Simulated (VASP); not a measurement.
SrO: vibrations by perturbation theory with LDA

The system is SrO.

```xyz
2
Lattice="0.0000 2.5323 2.5323 2.5323 0.0000 2.5323 2.5323 2.5323 0.0000" Properties=species:S:1:pos:R:3 pbc="T T T"
Sr    0.0000    0.0000    0.0000
O     2.5323    2.5323    2.5323
```

| Item | Value |
| --- | --- |
| Program | VASP 6.6.1 |
| Task | vibrations by perturbation theory |
| Functional | LDA |
| Potentials or basis | VASP PAW LDA potentials, release 64 (Sr_sv, O) |
| Cutoff | 600 eV |
| k mesh | 8 × 8 × 8 |
| Occupations | gaussian, width 0.01 eV |
| Spin | no spin polarisation |
| Dipole correction | no |
| Further INCAR settings | ALGO = Normal; EDIFF = 1e-08; IBRION = 8; NSW = 1 |

| Item | Value |
| --- | --- |
| Highest phonon frequency at Γ, LO-TO splitting left out | 224 cm⁻¹ |

Phonon frequencies in cm⁻¹ (negative: imaginary):
```csv
q point,frequencies
"(0.000, 0.000, 0.000)",0 0 0 224 224 224
```

Run time: 2.5 min on 1 thread of Intel Xeon 8481C, on a shared host, peak memory 0.22 GiB.
